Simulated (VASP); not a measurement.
Crystal: Li3Ag2B4.

```
CELL_PARAMETERS angstrom
7.71637 0.00000 0.00000
-3.85818 6.68257 0.00000
0.00000 0.00000 4.27986
ATOMIC_POSITIONS crystal
Li 0.50000 0.00000 0.50000
Li 0.00000 0.50000 0.50000
Li 0.50000 0.50000 0.50000
Ag 0.00000 0.00000 0.75004
Ag 0.00000 0.00000 0.24996
B 0.33333 0.66667 0.00000
B 0.66667 0.33333 0.00000
B 0.33333 0.66667 0.50000
B 0.66667 0.33333 0.50000
```

The cell was generated, and may not be a known phase.

```yaml
Program: VASP 6.6.1
Task: relaxation of cell and atoms
Functional: PBE
Potentials_or_basis: VASP PAW PBE potentials, release 64 (Li_sv, Ag, B)
Cutoff: 600 eV
k_mesh: 6 × 6 × 10
Occupations: gaussian, width 0.1 eV
Spin: no spin polarisation
```

At the start: pressure -0.7 GPa; volume 24.52 Å³/atom.

Question: Where does the relaxation end?

Answer: Over 20 steps the energy falls by 11.6 meV/atom and the volume is 24.00 Å³/atom (-2.1 %); space group P6/mmm (No. 191, to 0.1 Å) before and after.

Step by step:
| step | energy change (eV) | largest force (eV/Å) | pressure (GPa) | volume (Å³) |
| --- | --- | --- | --- | --- |
| 1 | 0.0000 | 0.0051 | -0.66 | 220.69 |
| 2 | -0.0958 | 0.0400 | -0.09 | 217.45 |
| 3 | -0.0960 | 0.0408 | -0.09 | 217.38 |
| 4 | -0.0960 | 0.2801 | -0.09 | 217.46 |
| 5 | -0.0962 | 0.1128 | -0.08 | 217.42 |
| 6 | -0.0965 | 0.0577 | -0.08 | 217.39 |
| 7 | -0.0970 | 0.1100 | -0.08 | 217.31 |
| 8 | -0.0970 | 0.4502 | -0.10 | 217.14 |
| 9 | -0.0971 | 0.2679 | -0.09 | 217.23 |
| 10 | -0.0973 | 0.2680 | -0.09 | 217.21 |
| 11 | -0.0977 | 0.2661 | -0.09 | 217.14 |
| 12 | -0.0984 | 0.2624 | -0.10 | 217.01 |
| 13 | -0.1002 | 0.2544 | -0.13 | 216.76 |
| 14 | -0.1035 | 0.2380 | -0.10 | 216.24 |
| 15 | -0.0957 | 0.1989 | 0.59 | 215.19 |
| 16 | -0.1042 | 0.2319 | -0.04 | 216.06 |
| 17 | -0.1044 | 0.2262 | 0.05 | 215.91 |
| 18 | -0.1044 | 0.2279 | 0.02 | 215.95 |
| 19 | -0.1046 | 0.1369 | 0.00 | 215.99 |
| 20 | -0.1047 | 0.0078 | 0.01 | 215.98 |

Final structure:
```xyz
9
Lattice="7.7540 0.0000 0.0000 -3.8770 6.7152 0.0000 0.0000 0.0000 4.1478" Properties=species:S:1:pos:R:3 pbc="T T T"
Li    3.8770    0.0000    2.0739
Li   -1.9385    3.3576    2.0739
Li    1.9385    3.3576    2.0739
Ag    0.0000    0.0000    3.1111
Ag    0.0000    0.0000    1.0367
B     0.0000    4.4768    0.0000
B     3.8770    2.2384    0.0000
B     0.0000    4.4768    2.0739
B     3.8770    2.2384    2.0739
```

Caveat: the cutoff is under 1.25 times the usual one of these potentials, so pressure, stress and relaxed cells hold a basis-set (Pulay) error; an odd number of electrons without spin polarisation forces a metal; a magnetic or distorted state may lie lower.

Timing: the PBE cell relaxation behind this (9 atoms in its input) took 43 min of wall time on one MPI rank of Intel Xeon 6975P-C (Granite Rapids). Command: `mpirun -np 1 vasp_std > vasp.out`. The host was shared with other jobs, which can slow a run.
